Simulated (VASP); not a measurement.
Input of a VASP 6.6.1 run:

INCAR

```
SYSTEM = Ir
PREC = Accurate
ENCUT = 560
EDIFF = 1E-6
ISMEAR = -1
SIGMA = 0.1
LREAL = .FALSE.
LASPH = .TRUE.
NELM = 120
ALGO = Normal
ISIF = 2
LWAVE = .FALSE.
LCHARG = .FALSE.
GGA = PS
NBANDS = 42
GGA_COMPAT = .FALSE.
```

The input KPOINTS:

```
Automatic mesh
0
G
  15 15 4
  0 0 0
```

The input POSCAR:

```
Ir
1.0
    2.7108338014      0.0000000000      0.0000000000
   -1.3554169007      2.3476509375      0.0000000000
    0.0000000000      0.0000000000      8.8556352115
Ir
4
Direct
    0.0000000000      0.0000000000      0.0000000000
    0.0000000000      0.0000000000      0.5000000000
    0.3333333333      0.6666666667      0.2500000000
    0.6666666667      0.3333333333      0.7500000000
```

Potentials or basis: VASP PAW PBE potentials, release 64 (Ir_sv_GW).

The run is started by

```sh
$ cat potpaw_PBE.64/Ir_sv_GW/POTCAR > POTCAR
$ mpirun -np 1 vasp_std > vasp.out
```

Question: What does it give for the band gap on the k mesh?

Answer: Zero (bands 34 and 35 overlap by 2.57 eV).

Question: Predict the pressure.

Answer: -2.1 GPa.

Caveat: the PAW data sets were made with another functional, which shifts forces and pressure a little; spin-orbit coupling is left out, which moves the levels of the heavy elements.

Time and hardware: the PBEsol single point behind this (4 atoms in its input) needed 3.3 min of wall time on one MPI rank of Intel Xeon 6975P-C (Granite Rapids). The host was shared with other jobs.
